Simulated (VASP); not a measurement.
# HfIn2Se5 (P3m1) in VASP: further runs

HfIn2Se5 is run at these levels: PBE; tasks: single point.

All numbers are computed with VASP 6.6.1; they aren't measurements. Logs are shortened: lines on timing, memory, paths and dates and some standing lists are left out, and cuts for length are marked.

## Step 1: The cell of the first run

Symmetry: P3m1, No. 156, trigonal system. Conventional cell: a = 3.967 Å, b = 3.967 Å, c = 17.759 Å, α = 90.00°, β = 90.00°, γ = 120.00°. Hf (site symmetry 3m) has 6 Se at 2.73 to 2.74 Å within 3.6 Å. Within 3.4 Å of In (site symmetry 3m) lie 4 Se at 2.54 to 2.64 Å. Within 3.5 Å of In (site symmetry 3m) lie 6 Se at 2.68 to 2.86 Å. Within 3.5 Å of Se (site symmetry 3m) lie 3 In at 2.64 Å. Se (site symmetry 3m) has 4 In at 2.54 to 2.86 Å within 3.4 Å. Within 3.5 Å of Se (site symmetry 3m) lie 3 In at 2.68 Å. Within 3.6 Å of Se (site symmetry 3m) lie 3 Hf at 2.73 Å. Within 3.6 Å of Se (site symmetry 3m) lie 3 Hf at 2.74 Å.

## Step 2: Single point, PBE

File INCAR:

```
SYSTEM = HfIn2Se5
PREC = Accurate ; ENCUT = 520
EDIFF = 1E-6 ; ISMEAR = 0
SIGMA = 0.02 ; LREAL = .FALSE.
LASPH = .TRUE. ; NELM = 60
ALGO = Normal ; ISIF = 2
LWAVE = .FALSE. ; LCHARG = .FALSE.
GGA = PE ; NBANDS = 43
```

File KPOINTS:

```
regular mesh
0
G
  12 12 2
  0 0 0
```

File POSCAR:

```
HfIn2Se5
1.0
    3.9667887738      0.0000000000      0.0000000000
   -1.9833943869      3.4353398495      0.0000000000
    0.0000000000      0.0000000000     17.7590275983
Hf In Se
1 2 5
Direct
    0.0000000000      0.0000000000      1.0002305878
    0.6666666667      0.3333333333      0.6208664940
    0.3333333333      0.6666666667      0.3811156864
    0.0000000000      0.0000000000      0.6947811351
    0.6666666667      0.3333333333      0.4775633043
    0.0000000000      0.0000000000      0.3030545226
    0.3333333333      0.6666666667      0.0834442760
    0.6666666667      0.3333333333      0.9159439937
```

Potentials or basis: VASP PAW PBE potentials, release 64 (Hf_pv, In_d, Se).

Command:

```
cat potpaw_PBE.64/Hf_pv/POTCAR potpaw_PBE.64/In_d/POTCAR potpaw_PBE.64/Se/POTCAR > POTCAR
mpirun -np 1 vasp_std > vasp.out
```

OUTCAR:

```text
SYSTEM = HfIn2Se5
   PREC = Accurate
   ENCUT = 520
   EDIFF = 1E-6
   ISMEAR = 0
   LREAL = .FALSE.
   LASPH = .TRUE.
   NELM = 60
   ISIF = 2
   GGA = PE

 ion  position               nearest neighbor table
   1  0.000  0.000  0.000-   7 2.73   7 2.73   7 2.73   8 2.74   8 2.74   8 2.74
   2  0.667  0.333  0.621-   5 2.54   4 2.64   4 2.64   4 2.64
   3  0.333  0.667  0.381-   6 2.68   6 2.68   6 2.68   5 2.86   5 2.86   5 2.86
   4  0.000  0.000  0.695-   2 2.64   2 2.64   2 2.64
   5  0.667  0.333  0.478-   2 2.54   3 2.86   3 2.86   3 2.86
   6  0.000  0.000  0.303-   3 2.68   3 2.68   3 2.68
   7  0.333  0.667  0.083-   1 2.73   1 2.73   1 2.73
   8  0.667  0.333  0.916-   1 2.74   1 2.74   1 2.74

  LATTYP: Found a hexagonal cell.
 ALAT       =     3.9667887738
 C/A-ratio  =     4.4769279664

  Lattice vectors:

 A1 = (   3.9667887738,   0.0000000000,   0.0000000000)
 A2 = (  -1.9833943869,   3.4353398495,   0.0000000000)
 A3 = (   0.0000000000,   0.0000000000,  17.7590275983)

Analysis of symmetry for initial positions (statically):
=====================================================================
 Subroutine PRICEL returns:
 Original cell was already a primitive cell.

 Routine SETGRP: Setting up the symmetry group for a
 hexagonal supercell.

 Subroutine GETGRP returns: Found  6 space group operations
 (whereof  6 operations were pure point group operations)
 out of a pool of 24 trial point group operations.

The static configuration has the point symmetry C_3v.

Analysis of symmetry for dynamics (positions and initial velocities):
=====================================================================
 Subroutine PRICEL returns:
 Original cell was already a primitive cell.

 Routine SETGRP: Setting up the symmetry group for a
 hexagonal supercell.

 Subroutine GETGRP returns: Found  6 space group operations
 (whereof  6 operations were pure point group operations)
 out of a pool of 24 trial point group operations.

The dynamic configuration has the point symmetry C_3v.

 Subroutine INISYM returns: Found  6 space group operations
 (whereof  6 operations are pure point group operations),
 and found     1 'primitive' translations

----------------------------------------------------------------------------------------

                                     Primitive cell

  volume of cell :     242.0070

  direct lattice vectors                    reciprocal lattice vectors
     3.966788774  0.000000000  0.000000000     0.252093080  0.145546008  0.000000000
    -1.983394387  3.435339850  0.000000000     0.000000000  0.291092015  0.000000000
     0.000000000  0.000000000 17.759027598     0.000000000  0.000000000  0.056309389

  length of vectors
     3.966788774  3.966788774 17.759027598     0.291092015  0.291092015  0.056309389

  position of ions in fractional coordinates (direct lattice)
     0.000000000  0.000000000  0.000230588
     0.666666667  0.333333333  0.620866494
     0.333333333  0.666666667  0.381115686
     0.000000000  0.000000000  0.694781135
     0.666666667  0.333333333  0.477563304
     0.000000000  0.000000000  0.303054523
     0.333333333  0.666666667  0.083444276
     0.666666667  0.333333333  0.915943994

  ion indices of the primitive-cell ions
   primitive index   ion index
                 1           1
                 2           2
                 3           3
                 4           4
                 5           5
                 6           6
                 7           7
                 8           8

----------------------------------------------------------------------------------------

 KPOINTS: regular mesh

Automatic generation of k-mesh.
 Grid dimensions read from file:
 generate k-points for:   12   12    2

 Generating k-lattice:

  Cartesian coordinates                     Fractional coordinates (reciprocal lattice)
     0.021007757  0.012128834  0.000000000     0.083333333  0.000000000  0.000000000
     0.000000000  0.024257668  0.000000000     0.000000000  0.083333333  0.000000000
     0.000000000  0.000000000  0.028154695     0.000000000  0.000000000  0.500000000

  Length of vectors
     0.024257668  0.024257668  0.028154695

  Shift w.r.t. Gamma in fractional coordinates (k-lattice)
     0.000000000  0.000000000  0.000000000

 Subroutine IBZKPT returns following result:
 ===========================================

 Found     38 irreducible k-points:

 Following reciprocal coordinates:
            Coordinates               Weight
  0.000000  0.000000  0.000000      1.000000
  0.083333 -0.000000  0.000000      6.000000
  0.166667  0.000000  0.000000      6.000000
  0.250000  0.000000  0.000000      6.000000
  0.333333 -0.000000  0.000000      6.000000
  0.416667  0.000000  0.000000      6.000000
[... 16 lines left out ...]
  0.250000  0.000000  0.500000      6.000000
  0.333333 -0.000000  0.500000      6.000000
 [... further k-points ...]
   k-points           NKPTS =     38   k-points in BZ     NKDIM =     38   number of bands    NBANDS=     43
   number of dos      NEDOS =    301   number of ions     NIONS =      8
   total plane-waves  NPLWV = 126000
   dimension x,y,z NGX =    30 NGY =   30 NGZ =  140
   dimension x,y,z NGXF=    60 NGYF=   60 NGZF=  280
   ions per type =               1   2   5
   NGX,Y,Z   is equivalent  to a cutoff of  12.57, 12.57, 13.11 a.u.
   NGXF,Y,Z  is equivalent  to a cutoff of  25.15, 25.15, 26.21 a.u.
 SYSTEM =  HfIn2Se5
   PREC   = accura    normal or accurate (medium, high low for compatibility)
   ISTART =      0    job   : 0-new  1-cont  2-samecut
   ICHARG =      2    charge: 1-file 2-atom 10-const
   ISPIN  =      1    spin polarized calculation?
   LNONCOLLINEAR =      F non collinear calculations
   LSORBIT =      F    spin-orbit coupling
   LASPH  =      T    aspherical Exc in radial PAW
   ENCUT  =  520.0 eV  38.22 Ry    6.18 a.u.   7.38  7.38 33.02*2*pi/ulx,y,z
   NELM   =     60;   NELMIN=  2; NELMDL= -5     # of ELM steps
   EDIFF  = 0.1E-05   stopping-criterion for ELM
   LREAL  =      F    real-space projection
   EDIFFG = 0.1E-04   stopping-criterion for IOM
   NSW    =      0    number of steps for IOM
   IBRION =     -1    ionic relax: 0-MD 1-quasi-New 2-CG
   NFREE  =      0    steps in history (QN), initial steepest desc. (CG)
   ISIF   =      2    stress and relaxation
   ISYM   =      2    0-nonsym 1-usesym 2-fastsym
   POTIM  = 0.5000    time-step for ionic-motion
   TEBEG  =    0.0;   TEEND  =   0.0 temperature during run
   PSTRESS=    0.0 pullay stress
   NELECT =      66.0000    total number of electrons
   NUPDOWN=      -1.0000    fix difference up-down
   EMIN   =  10.00;   EMAX   =-10.00  energy-range for DOS
   EFERMI =   0.00;   METHOD = LEGACY
   ISMEAR =     0;   SIGMA  =   0.02  broadening in eV -4-tet -1-fermi 0-gaus
   EFERMI_NEDOS =   21; number of points for ismear=-14 and -15
   IALGO  =     38    algorithm
   IMIX   =      4    mixing-type and parameters
     AMIX     =   0.40;   BMIX     =  1.00
     AMIX_MAG =   1.60;   BMIX_MAG =  1.00
  volume/ion in A,a.u.               =      30.25       204.14
  Fermi-wavevector in a.u.,A,eV,Ry     =   1.061647  2.006222 15.335051  1.127094
  Thomas-Fermi vector in A             =   2.197070
   LORBIT       =      0    0 simple, 1 ext, 2 COOP (PROOUT), +10 PAW based schemes
   GGA     = PE    functional components
   LHFCALC =     F    Hartree Fock is set to
   AEXX    =    0.0000 exact exchange contribution
   IVDW    =     0    specifies the selected vdW correction
   LEPSILON=     F    determine dielectric tensor
   LRPA    =     F    only Hartree local field effects (RPA)
 non-spin polarized calculation
 Gauss-broadening in eV      SIGMA  =   0.02
  energy-cutoff  :      520.00
  volume of cell :      242.01
 maximum number of plane-waves:      6613
 NGX is ok and might be reduce to    30
   NGX = 15   NGY = 15   NGZ = 67

 number of electron      65.9999993 magnetization

 Free energy of the ion-electron system (eV)
  ---------------------------------------------------
  ext. energy  EPLUGINS =         0.00000000
  ---------------------------------------------------
  free energy    TOTEN  =       -38.92539371 eV

  energy without entropy =      -38.92539371  energy(sigma->0) =      -38.92539371

 E-fermi :   2.5891     XC(G=0):  -8.5491

 val. band max:        2.4712482593   @ k =   0.0833  -0.0000   0.5000
 cond. band min:       3.2109215908   @ k =   0.5000   0.0000   0.5000
 fundamental gap:      0.7396733315
 Fermi energy:         2.5891036464

 k-point     1 :       0.0000    0.0000    0.0000
  band No.  band energies     occupation
      1     -29.2604      2.00000
      2     -29.1829      2.00000
      3     -29.1829      2.00000
      4     -12.3565      2.00000
      5     -12.2352      2.00000
      6     -12.2352      2.00000
[... 35 lines left out ...]
     42       7.2587      0.00000
     43       7.2904      0.00000

 k-point     2 :       0.0833   -0.0000    0.0000
  band No.  band energies     occupation
      1     -29.2595      2.00000
      2     -29.1876      2.00000
      3     -29.1839      2.00000
      4     -12.3597      2.00000
      5     -12.2552      2.00000
      6     -12.2305      2.00000
[... 35 lines left out ...]
     42       7.1940      0.00000
     43       7.2712      0.00000

 k-point     3 :       0.1667    0.0000    0.0000
  band No.  band energies     occupation
      1     -29.2570      2.00000
      2     -29.2004      2.00000
      3     -29.1868      2.00000
      4     -12.3842      2.00000
      5     -12.2883      2.00000
      6     -12.2181      2.00000
[... 919 lines left out ...]
      6     -12.2031      2.00000
[... 35 lines left out ...]
     42       7.2920      0.00000
     43       7.9684      0.00000

 k-point    24 :       0.3333   -0.0000    0.5000
  band No.  band energies     occupation
      1     -29.2505      2.00000
      2     -29.2349      2.00000
      3     -29.1948      2.00000
      4     -12.5019      2.00000
      5     -12.2908      2.00000
      6     -12.1913      2.00000
[... 35 lines left out ...]
     42       7.2302      0.00000
     43       7.7861      0.00000

 [... further k-points ...]

------------------------ aborting loop because EDIFF is reached ----------------------------------------

  FORCE on cell =-STRESS in cart. coord.  units (eV):
  Direction    XX          YY          ZZ          XY          YZ          ZX
  --------------------------------------------------------------------------------------
  -------------------------------------------------------------------------------------
  Total       -0.1341591     -0.1341591     -0.0669344      0.0000000      0.0000000     -0.0000000
  in kB       -0.8881834     -0.8881834     -0.4431310      0.0000000      0.0000000     -0.0000000
  external PRESSURE =      -0.7398326 kB  Pullay stress =       0.0000000 kB

 VOLUME and BASIS-vectors are now :
 -----------------------------------------------------------------------------
  energy-cutoff  :      520.00
  volume of cell :      242.01
      direct lattice vectors                 reciprocal lattice vectors
     3.966788774  0.000000000  0.000000000     0.252093080  0.145546008  0.000000000
    -1.983394387  3.435339850  0.000000000     0.000000000  0.291092015  0.000000000
     0.000000000  0.000000000 17.759027598     0.000000000  0.000000000  0.056309389

 POSITION                                       TOTAL-FORCE (eV/Angst)
 -----------------------------------------------------------------------------------
      0.00000      0.00000      0.00410         0.000000      0.000000      0.001132
      1.98339      1.14511     11.02599        -0.000000     -0.000000      0.000888
     -0.00000      2.29023      6.76824        -0.000000      0.000000     -0.003793
      0.00000      0.00000     12.33864         0.000000      0.000000      0.013012
      1.98339      1.14511      8.48106         0.000000      0.000000     -0.003020
      0.00000      0.00000      5.38195        -0.000000      0.000000     -0.006749
     -0.00000      2.29023      1.48189         0.000000     -0.000000     -0.046457
      1.98339      1.14511     16.26627        -0.000000      0.000000      0.044988
 -----------------------------------------------------------------------------------
    total drift:                               -0.000000      0.000000     -0.000783

  FREE ENERGIE OF THE ION-ELECTRON SYSTEM (eV)
  ---------------------------------------------------
  free  energy   TOTEN  =       -38.9253937092 eV

  energy  without entropy=      -38.9253937092  energy(sigma->0) =      -38.92539371
```

It took 12 min on 1 thread of Oxide Virtual Turin-like, shared host; peak memory 0.54 GiB.

What came out:

```
Free energy            : -38.9254 eV
Pressure               : -0.1 GPa
Largest force          : 0.046 eV/Å
Band gap on the k mesh : 0.74 eV, indirect (least direct gap 0.93 eV)
```

Forces on the atoms (eV/Å):
```
Hf   0.000  0.000  0.001
In   0.000  0.000  0.001
In   0.000  0.000 -0.004
Se   0.000  0.000  0.013
Se   0.000  0.000 -0.003
Se   0.000  0.000 -0.007
Se   0.000  0.000 -0.046
Se   0.000  0.000  0.045
```

Levels at points of the mesh, in eV from the valence-band top:
```tsv
k point	band 31	band 32	band 33	band 34	band 35	band 36
(0.00, 0.00, 0.00)	-0.34	-0.04	-0.04	0.89	1.19	1.19
(0.50, 0.00, 0.00)	-1.53	-0.98	-0.24	0.74	1.42	1.83
(0.00, 0.00, 0.50)	-0.34	-0.04	-0.04	1.01	1.19	1.19
(0.50, 0.00, 0.50)	-1.52	-0.98	-0.24	0.74	1.41	1.84
```

Caveat: spin-orbit coupling is left out, which moves the levels of the heavy elements; this functional lacks dispersion, which binds the layers, so the pressure and a relaxed spacing across them are unreliable. A k mesh can miss the band edges.

[end of part 1 of 2]
